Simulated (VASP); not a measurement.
# GaN (Imm2) in VASP: a series of runs

The runs below take GaN through single point, with PBEsol.

Program: VASP 6.6.1. These are calculated values, not measurements. Logs are shortened: lines on timing, memory, paths and dates and some standing lists are left out, and cuts for length are marked.

## (1) The cell of the first run

Symmetry: Imm2, No. 44, orthorhombic system. The conventional cell has a = 3.187 Å, b = 3.187 Å, c = 4.507 Å, α = 90.00°, β = 90.00°, γ = 90.00°. Ga (site symmetry mm2) has 4 N at 1.87 to 2.04 Å within 2.5 Å. Within 2.5 Å of N (site symmetry mm2) lie 4 Ga at 1.87 to 2.04 Å.

## (2) Single point, PBEsol (atom 1 (Ga) moved by (+0.000, -0.150) A along [1 1 0] and z)

The input, INCAR:

```
PREC = Accurate ; ENCUT = 520
EDIFF = 1E-6 ; ISMEAR = 0
SIGMA = 0.05 ; LREAL = False
LASPH = True ; NELM = 80
ALGO = Normal ; ISIF = 2
LWAVE = False ; LCHARG = False
GGA = PS ; NBANDS = 16
```

The input, KPOINTS:

```
Automatic mesh
0
Gamma
  10 10 10
```

The input, POSCAR:

```
GaN
1.0
    0.0000000000      2.2535006075      2.2535006075
    2.2535006075      0.0000000000      2.2535006075
    2.2535006075      2.2535006075      0.0000000000
Ga N
1 1
Direct
   -0.0332815530     -0.0332815530      0.0332815530
    0.7500000000      0.7500000000      0.7500000000
```

Potentials or basis: VASP PAW PBE potentials, release 64 (Ga_d, N).

Launch:

```bash
cat potpaw_PBE.64/Ga_d/POTCAR potpaw_PBE.64/N/POTCAR > POTCAR
mpirun -np 1 vasp_std > vasp.out
```

OUTCAR:

```text
PREC = Accurate
   ENCUT = 520
   EDIFF = 1E-6
   ISMEAR = 0
   LREAL = False
   LASPH = True
   NELM = 80
   ISIF = 2
   GGA = PS

 ion  position               nearest neighbor table
   1  0.967  0.967  0.033-   2 1.87   2 1.87   2 2.04   2 2.04
   2  0.750  0.750  0.750-   1 1.87   1 1.87   1 2.04   1 2.04

  LATTYP: Found a face centered cubic cell.
 ALAT       =     4.5070012150

  Lattice vectors:

 A1 = (   0.0000000000,   2.2535006075,   2.2535006075)
 A2 = (   2.2535006075,   0.0000000000,   2.2535006075)
 A3 = (   2.2535006075,   2.2535006075,   0.0000000000)

Analysis of symmetry for initial positions (statically):
=====================================================================
 Subroutine PRICEL returns:
 Original cell was already a primitive cell.

 Routine SETGRP: Setting up the symmetry group for a
 face centered cubic supercell.

 Subroutine GETGRP returns: Found  4 space group operations
 (whereof  4 operations were pure point group operations)
 out of a pool of 48 trial point group operations.

The static configuration has the point symmetry C_2v.

Analysis of symmetry for dynamics (positions and initial velocities):
=====================================================================
 Subroutine PRICEL returns:
 Original cell was already a primitive cell.

 Routine SETGRP: Setting up the symmetry group for a
 face centered cubic supercell.

 Subroutine GETGRP returns: Found  4 space group operations
 (whereof  4 operations were pure point group operations)
 out of a pool of 48 trial point group operations.

The dynamic configuration has the point symmetry C_2v.

 Subroutine INISYM returns: Found  4 space group operations
 (whereof  4 operations are pure point group operations),
 and found     1 'primitive' translations

----------------------------------------------------------------------------------------

                                     Primitive cell

  volume of cell :      22.8877

  direct lattice vectors                    reciprocal lattice vectors
     0.000000000  2.253500607  2.253500607    -0.221877020  0.221877020  0.221877020
     2.253500607  0.000000000  2.253500607     0.221877020 -0.221877020  0.221877020
     2.253500607  2.253500607  0.000000000     0.221877020  0.221877020 -0.221877020

  length of vectors
     3.186931122  3.186931122  3.186931122     0.384302272  0.384302272  0.384302272

  position of ions in fractional coordinates (direct lattice)
     0.966718447  0.966718447  0.033281553
     0.750000000  0.750000000  0.750000000

  ion indices of the primitive-cell ions
   primitive index   ion index
                 1           1
                 2           2

----------------------------------------------------------------------------------------

 KPOINTS: Automatic mesh

Automatic generation of k-mesh.
 Grid dimensions read from file:
 generate k-points for:   10   10   10

 Generating k-lattice:

  Cartesian coordinates                     Fractional coordinates (reciprocal lattice)
    -0.022187702  0.022187702  0.022187702     0.100000000  0.000000000  0.000000000
     0.022187702 -0.022187702  0.022187702     0.000000000  0.100000000  0.000000000
     0.022187702  0.022187702 -0.022187702     0.000000000  0.000000000  0.100000000

  Length of vectors
     0.038430227  0.038430227  0.038430227

  Shift w.r.t. Gamma in fractional coordinates (k-lattice)
     0.000000000  0.000000000  0.000000000

 Subroutine IBZKPT returns following result:
 ===========================================

 Found    171 irreducible k-points:

 Following reciprocal coordinates:
            Coordinates               Weight
  0.000000  0.000000  0.000000      1.000000
  0.100000  0.000000  0.000000      4.000000
  0.000000  0.000000  0.100000      4.000000
  0.200000  0.000000  0.000000      4.000000
  0.000000  0.000000  0.200000      4.000000
  0.300000  0.000000  0.000000      4.000000
[... 16 lines left out ...]
  0.000000  0.400000  0.100000      8.000000
  0.100000  0.000000  0.400000      8.000000
 [... further k-points ...]
   k-points           NKPTS =    171   k-points in BZ     NKDIM =    171   number of bands    NBANDS=     16
   number of dos      NEDOS =    301   number of ions     NIONS =      2
   total plane-waves  NPLWV =  13824
   dimension x,y,z NGX =    24 NGY =   24 NGZ =   24
   dimension x,y,z NGXF=    48 NGYF=   48 NGZF=   48
   ions per type =               1   1
   NGX,Y,Z   is equivalent  to a cutoff of  12.52, 12.52, 12.52 a.u.
   NGXF,Y,Z  is equivalent  to a cutoff of  25.04, 25.04, 25.04 a.u.
 SYSTEM =  unknown system
   PREC   = accura    normal or accurate (medium, high low for compatibility)
   ISTART =      0    job   : 0-new  1-cont  2-samecut
   ICHARG =      2    charge: 1-file 2-atom 10-const
   ISPIN  =      1    spin polarized calculation?
   LNONCOLLINEAR =      F non collinear calculations
   LSORBIT =      F    spin-orbit coupling
   LASPH  =      T    aspherical Exc in radial PAW
   ENCUT  =  520.0 eV  38.22 Ry    6.18 a.u.   5.93  5.93  5.93*2*pi/ulx,y,z
   NELM   =     80;   NELMIN=  2; NELMDL= -5     # of ELM steps
   EDIFF  = 0.1E-05   stopping-criterion for ELM
   LREAL  =      F    real-space projection
   EDIFFG = 0.1E-04   stopping-criterion for IOM
   NSW    =      0    number of steps for IOM
   IBRION =     -1    ionic relax: 0-MD 1-quasi-New 2-CG
   NFREE  =      0    steps in history (QN), initial steepest desc. (CG)
   ISIF   =      2    stress and relaxation
   ISYM   =      2    0-nonsym 1-usesym 2-fastsym
   POTIM  = 0.5000    time-step for ionic-motion
   TEBEG  =    0.0;   TEEND  =   0.0 temperature during run
   PSTRESS=    0.0 pullay stress
   NELECT =      18.0000    total number of electrons
   NUPDOWN=      -1.0000    fix difference up-down
   EMIN   =  10.00;   EMAX   =-10.00  energy-range for DOS
   EFERMI =   0.00;   METHOD = LEGACY
   ISMEAR =     0;   SIGMA  =   0.05  broadening in eV -4-tet -1-fermi 0-gaus
   EFERMI_NEDOS =   21; number of points for ismear=-14 and -15
   IALGO  =     38    algorithm
   IMIX   =      4    mixing-type and parameters
     AMIX     =   0.40;   BMIX     =  1.00
     AMIX_MAG =   1.60;   BMIX_MAG =  1.00
  volume/ion in A,a.u.               =      11.44        77.23
  Fermi-wavevector in a.u.,A,eV,Ry     =   1.511117  2.855596 31.068543  2.283473
  Thomas-Fermi vector in A             =   2.621216
   LORBIT       =      0    0 simple, 1 ext, 2 COOP (PROOUT), +10 PAW based schemes
   GGA     = PS    functional components
   LHFCALC =     F    Hartree Fock is set to
   AEXX    =    0.0000 exact exchange contribution
   IVDW    =     0    specifies the selected vdW correction
   LEPSILON=     F    determine dielectric tensor
   LRPA    =     F    only Hartree local field effects (RPA)
 non-spin polarized calculation
 Gauss-broadening in eV      SIGMA  =   0.05
  energy-cutoff  :      520.00
  volume of cell :       22.89
 maximum number of plane-waves:       636
   NGX = 11   NGY = 11   NGZ = 11

 number of electron      18.0000000 magnetization

 Free energy of the ion-electron system (eV)
  ---------------------------------------------------
  ext. energy  EPLUGINS =         0.00000000
  ---------------------------------------------------
  free energy    TOTEN  =       -12.98925219 eV

  energy without entropy =      -12.98925219  energy(sigma->0) =      -12.98925219

 E-fermi :   5.6071     XC(G=0): -11.9004

 val. band max:        5.3741561541   @ k =   0.0000   0.0000   0.0000
 cond. band min:       6.8398561407   @ k =   0.0000   0.0000   0.0000
 fundamental gap:      1.4656999866
 Fermi energy:         5.6070829162

 k-point     1 :       0.0000    0.0000    0.0000
  band No.  band energies     occupation
      1     -10.8613      2.00000
      2      -8.3454      2.00000
      3      -8.2471      2.00000
      4      -8.2369      2.00000
      5      -7.9776      2.00000
      6      -7.9638      2.00000
[... 8 lines left out ...]
     15      23.4526      0.00000
     16      23.8830      0.00000

 k-point     2 :       0.1000    0.0000    0.0000
  band No.  band energies     occupation
      1     -10.7565      2.00000
      2      -8.3314      2.00000
      3      -8.2563      2.00000
      4      -8.1743      2.00000
      5      -7.9789      2.00000
      6      -7.9648      2.00000
[... 8 lines left out ...]
     15      22.6556      0.00000
     16      22.7261      0.00000

 k-point     3 :       0.0000    0.0000    0.1000
  band No.  band energies     occupation
      1     -10.7439      2.00000
      2      -8.3321      2.00000
      3      -8.2341      2.00000
      4      -8.1976      2.00000
      5      -7.9783      2.00000
      6      -7.9660      2.00000
[... 8 lines left out ...]
     15      22.3935      0.00000
     16      22.6361      0.00000

 k-point     4 :       0.2000    0.0000    0.0000
  band No.  band energies     occupation
      1     -10.4918      2.00000
      2      -8.2977      2.00000
      3      -8.2424      2.00000
      4      -7.9967      2.00000
      5      -7.9753      2.00000
      6      -7.9637      2.00000
[... 8 lines left out ...]
     15      21.8886      0.00000
     16      22.0659      0.00000
[... 324 lines left out ...]
 k-point    22 :       0.4000    0.1000    0.0000
  band No.  band energies     occupation
      1     -10.0316      2.00000
      2      -8.2268      2.00000
      3      -8.2046      2.00000
      4      -7.9842      2.00000
      5      -7.9261      2.00000
      6      -7.1413      2.00000
[... 8 lines left out ...]
     15      23.0676      0.00000
     16      24.6231      0.00000

 k-point    23 :       0.0000    0.4000    0.1000
  band No.  band energies     occupation
      1     -10.0209      2.00000
      2      -8.2500      2.00000
      3      -8.2003      2.00000
      4      -7.9881      2.00000
      5      -7.9335      2.00000
      6      -7.1377      2.00000
[... 8 lines left out ...]
     15      22.5578      0.00000
     16      25.0521      0.00000

 k-point    24 :       0.1000    0.0000    0.4000
  band No.  band energies     occupation
      1      -9.9269      2.00000
      2      -8.1908      2.00000
      3      -8.1718      2.00000
      4      -7.9711      2.00000
      5      -7.9228      2.00000
      6      -7.1927      2.00000
[... 8 lines left out ...]
     15      22.9471      0.00000
     16      24.2197      0.00000

 [... further k-points ...]
[... 5 lines left out ...]
  --------------------------------------------------------------------------------------
  -------------------------------------------------------------------------------------
  Total        0.2629186      0.2629186     -0.1518834      1.2012189      0.0000000      0.0000000
  in kB       18.4047070     18.4047070    -10.6320690     84.0871670      0.0000000      0.0000000
  external PRESSURE =       8.7257816 kB  Pullay stress =       0.0000000 kB

 VOLUME and BASIS-vectors are now :
 -----------------------------------------------------------------------------
  energy-cutoff  :      520.00
  volume of cell :       22.89
      direct lattice vectors                 reciprocal lattice vectors
     0.000000000  2.253500607  2.253500607    -0.221877020  0.221877020  0.221877020
     2.253500607  0.000000000  2.253500607     0.221877020 -0.221877020  0.221877020
     2.253500607  2.253500607  0.000000000     0.221877020  0.221877020 -0.221877020

 POSITION                                       TOTAL-FORCE (eV/Angst)
 -----------------------------------------------------------------------------------
      2.25350      2.25350      4.35700        -0.000000     -0.000000      1.743832
      3.38025      3.38025      3.38025         0.000000      0.000000     -1.743832
 -----------------------------------------------------------------------------------
    total drift:                                0.000004      0.000004     -0.000052

  FREE ENERGIE OF THE ION-ELECTRON SYSTEM (eV)
  ---------------------------------------------------
  free  energy   TOTEN  =       -12.9892521896 eV

  energy  without entropy=      -12.9892521896  energy(sigma->0) =      -12.98925219
```

Run time: 24 s. Hardware: 1 thread of Intel Xeon Platinum 8559C (Emerald Rapids), shared host; peak memory 0.18 GiB.

Results:

| Quantity | Value |
| --- | --- |
| Free energy | -12.9893 eV |
| Pressure | 0.9 GPa |
| Largest force | 1.744 eV/Å |
| Band gap on the k mesh | 1.47 eV, direct |

Forces on the atoms (eV/Å):
```
Ga   0.000  0.000  1.744
N    0.000  0.000 -1.744
```

Caveat: the cell differs from its parent crystal (atom 1 (Ga) moved by (+0.000, -0.150) A along [1 1 0] and z); the PAW data sets were made with another functional, which shifts forces and pressure a little.

## (3) Single point, PBEsol (atom 1 (Ga) moved by (+0.000, -0.300) A along [1 1 0] and z)

The input, INCAR:

```
SYSTEM = GaN
ALGO = Normal
EDIFF = 1E-7
ENCUT = 520
GGA = PS
ISIF = 2
ISMEAR = 0
LASPH = .True.
LCHARG = .False.
LREAL = .False.
LWAVE = .False.
NBANDS = 16
NELM = 80
PREC = Accurate
SIGMA = 0.05
```

The input, KPOINTS:

```
k-points
0
Gamma
  10 10 10
  0 0 0
```

Edit POSCAR of step 2 so:

```diff
@@ -8,3 +8,3 @@
 Direct
-   -0.0332815530     -0.0332815530      0.0332815530
+   -0.0665631061     -0.0665631061      0.0665631061
     0.7500000000      0.7500000000      0.7500000000
```

Potentials or basis: VASP PAW PBE potentials, release 64 (Ga_d, N).

Launch:

```bash
cat potpaw_PBE.64/Ga_d/POTCAR potpaw_PBE.64/N/POTCAR > POTCAR
mpirun -np 1 vasp_std > vasp.out
```

OUTCAR:

```text
SYSTEM = GaN
   EDIFF = 1E-7
   ENCUT = 520
   GGA = PS
   ISIF = 2
   ISMEAR = 0
   LASPH = .True.
   LREAL = .False.
   NELM = 80
   PREC = Accurate

 ion  position               nearest neighbor table
   1  0.933  0.933  0.067-   2 1.80   2 1.80   2 2.14   2 2.14
   2  0.750  0.750  0.750-   1 1.80   1 1.80   1 2.14   1 2.14

  LATTYP: Found a face centered cubic cell.
 ALAT       =     4.5070012150

  Lattice vectors:

 A1 = (   0.0000000000,   2.2535006075,   2.2535006075)
 A2 = (   2.2535006075,   0.0000000000,   2.2535006075)
 A3 = (   2.2535006075,   2.2535006075,   0.0000000000)

Analysis of symmetry for initial positions (statically):
=====================================================================
 Subroutine PRICEL returns:
 Original cell was already a primitive cell.

 Routine SETGRP: Setting up the symmetry group for a
 face centered cubic supercell.

 Subroutine GETGRP returns: Found  4 space group operations
 (whereof  4 operations were pure point group operations)
 out of a pool of 48 trial point group operations.

[... 156 lines left out ...]
  ext. energy  EPLUGINS =         0.00000000
  ---------------------------------------------------
  free energy    TOTEN  =       -12.61413553 eV

  energy without entropy =      -12.61413553  energy(sigma->0) =      -12.61413553

 E-fermi :   5.7456     XC(G=0): -11.8959

 val. band max:        5.4505595273   @ k =   0.0000   0.0000   0.0000
 cond. band min:       6.8700079592   @ k =   0.0000   0.0000   0.0000
 fundamental gap:      1.4194484319
 Fermi energy:         5.7456065679

 k-point     1 :       0.0000    0.0000    0.0000
  band No.  band energies     occupation
      1     -11.0876      2.00000
      2      -8.5053      2.00000
      3      -8.3224      2.00000
      4      -8.1903      2.00000
      5      -8.1114      2.00000
      6      -8.0667      2.00000
[... 433 lines left out ...]
      3      -8.2681      2.00000
      4      -8.0864      2.00000
      5      -8.0599      2.00000
      6      -7.2178      2.00000
[... 8 lines left out ...]
     15      23.0144      0.00000
     16      24.0433      0.00000

 [... further k-points ...]
[... 5 lines left out ...]
  --------------------------------------------------------------------------------------
  -------------------------------------------------------------------------------------
  Total        1.5383660      1.5383660     -0.0781565      2.5004917      0.0000000      0.0000000
  in kB      107.6879796    107.6879796     -5.4710757    175.0382524      0.0000000      0.0000000
  external PRESSURE =      69.9682945 kB  Pullay stress =       0.0000000 kB

 VOLUME and BASIS-vectors are now :
 -----------------------------------------------------------------------------
  energy-cutoff  :      520.00
  volume of cell :       22.89
      direct lattice vectors                 reciprocal lattice vectors
     0.000000000  2.253500607  2.253500607    -0.221877020  0.221877020  0.221877020
     2.253500607  0.000000000  2.253500607     0.221877020 -0.221877020  0.221877020
     2.253500607  2.253500607  0.000000000     0.221877020  0.221877020 -0.221877020

 POSITION                                       TOTAL-FORCE (eV/Angst)
 -----------------------------------------------------------------------------------
      2.25350      2.25350      4.20700         0.000000      0.000000      3.183498
      3.38025      3.38025      3.38025         0.000000      0.000000     -3.183498
 -----------------------------------------------------------------------------------
    total drift:                               -0.000001     -0.000001     -0.000053

  FREE ENERGIE OF THE ION-ELECTRON SYSTEM (eV)
  ---------------------------------------------------
  free  energy   TOTEN  =       -12.6141355307 eV

  energy  without entropy=      -12.6141355307  energy(sigma->0) =      -12.61413553
```

stdout:

```text
POSCAR found type information on POSCAR GaN
 POSCAR found :  2 types and       2 ions
 scaLAPACK will be used
 -----------------------------------------------------------------------------
|                                                                             |
|                                                                             |
|     You enforced a specific xc type in the INCAR file but a different       |
|     I HOPE YOU KNOW WHAT YOU ARE DOING!                                     |
|                                                                             |
 -----------------------------------------------------------------------------

 LDA part: xc-table for (Slater+PW92), standard interpolation
 POSCAR, INCAR and KPOINTS ok, starting setup
 FFT: planning ... GRIDC
 FFT: planning ... GRID_SOFT
 FFT: planning ... GRID
 WAVECAR not read
 entering main loop
```

Wall time 22 s (1 thread of Intel Xeon 6975P-C (Granite Rapids), shared host); peak memory 0.18 GiB.

What came out:

- Free energy: -12.6141 eV
- Pressure: 7.0 GPa
- Largest force: 3.183 eV/Å
- Band gap on the k mesh: 1.42 eV, direct

Forces in eV/Å, atoms in the order of the input:
```
Ga   0.000  0.000  3.183
N    0.000  0.000 -3.183
```

Caveat: the cell differs from its parent crystal (atom 1 (Ga) moved by (+0.000, -0.300) A along [1 1 0] and z); the PAW data sets were made with another functional, which shifts forces and pressure a little.
